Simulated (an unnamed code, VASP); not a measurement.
GaAs: VASP beside the unnamed code

```
Ga As
1.0
     0.00000    2.76050    2.93974
     2.76050    0.00000    2.93974
     2.76050    2.76050    0.00000
Ga As
1 1
Cartesian
  0.0000 0.0000 0.0000
  1.3802 1.3802 1.4699
```

Change from the starting cell: strained cell.

Alike in both runs: task relaxation of the atoms; functional PBE; k mesh 10 × 10 × 10; occupations gaussian, width 0.02 eV; no spin polarisation.

|  | VASP | unnamed code |
| --- | --- | --- |
| version | VASP 6.6.1 | unnamed code |
| potentials or method | VASP PAW PBE potentials, release 64 (Ga_d, As) | scalar-relativistic, plane waves, PAW |
| plane-wave cutoff (eV) | 450 | 420 |
| valence electrons in the cell | 18 | 28 |

The unnamed code gave:

- gap on the k mesh at the Fermi level, each at its own relaxed structure (eV): 0.41

Q: What did VASP give for the same quantities?

A: gap on the k mesh at the Fermi level, each at its own relaxed structure (eV): 0.42.

VASP's potentials hold 18 valence electrons a cell and the unnamed code's 28, so a difference there can come from the potentials and not from the codes. The unnamed code's warnings: stress scf threshold loose.

Noted on VASP's run: the relaxation stopped at its first step, so nothing moved.

Cost of the runs:

|  | VASP | unnamed code |
| --- | --- | --- |
| wall time | not given | 3.9 s |
| run on | 1 core | 4 threads |
| processor | Intel Xeon 8259CL | AMD EPYC 7R43 (Zen 3) |
| launch command | `mpirun -np 1 vasp_std > vasp.out` | `dft run input.yaml --threads 4 --pin off --max-ram 8192MiB --backend cpu --events-out ev --progress --plain --runs-dir out` |

Each run was timed once on a host shared with other jobs, which can slow it. The unnamed code's time covers its whole relaxation. The unnamed code was a development build.
